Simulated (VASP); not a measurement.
Input of a VASP 6.6.1 run:

The input INCAR:

```
SYSTEM = Ti
  PREC = Accurate
  ENCUT = 500
  EDIFF = 1E-7
  ISMEAR = -1
  SIGMA = 0.1
  LREAL = .False.
  LASPH = .True.
  NELM = 120
  ALGO = Normal
  ISIF = 3
  LWAVE = .False.
  LCHARG = .False.
  IBRION = 2
  NSW = 80
  EDIFFG = -0.01
  PSTRESS = 300.0
  GGA_COMPAT = .False.
  NELMIN = 4
```

File KPOINTS:

```
regular mesh
0
Gamma
  10 10 10
  0 0 0
```

The input POSCAR:

```
Ti
1.0
    2.8422950000      0.0000000000      0.0000000000
   -0.9474316370      2.6797414353      0.0000000000
   -0.9474316370     -1.3398706547      2.3207241949
Ti
1
Direct
    0.0000000000      0.0000000000      0.0000000000
```

Potentials or basis: VASP PAW LDA potentials, release 64 (Ti_sv).

The run is started by

```sh
$ cat potpaw_LDA.64/Ti_sv/POTCAR > POTCAR
$ mpirun -np 1 vasp_std > vasp.out
```

Question: Estimate the relaxed volume.

Answer: 13.09 Å³/atom.

Question: Estimate the space group after relaxing (to 0.1 Å).

Answer: Im-3m (No. 229).

Question: Estimate the relaxed cell.

Answer: a = 2.571 Å, b = 2.571 Å, c = 2.571 Å, α = 109.47°, β = 109.47°, γ = 109.47°.

Final structure:
```cif
data_structure
_symmetry_space_group_name_H-M 'P 1'
_symmetry_Int_Tables_number 1
_cell_length_a 2.5713
_cell_length_b 2.5713
_cell_length_c 2.5713
_cell_angle_alpha 109.471
_cell_angle_beta 109.471
_cell_angle_gamma 109.471
_cell_volume 13.09
loop_
_atom_site_label
_atom_site_type_symbol
_atom_site_fract_x
_atom_site_fract_y
_atom_site_fract_z
_atom_site_occupancy
Ti1 Ti 0.00000 0.00000 0.00000 1
```

Caveat: the cell is relaxed towards a set pressure, so the run minimises the enthalpy, not the energy; the volume moved by over 15 % at a fixed basis, so the end points are rough. LDA usually gives volumes a few per cent too small.

Cost: the LDA cell relaxation behind this needed 54 s of wall time on one MPI rank of AMD EPYC 7R43 (Zen 3). The host was shared with other jobs, which can slow a run.
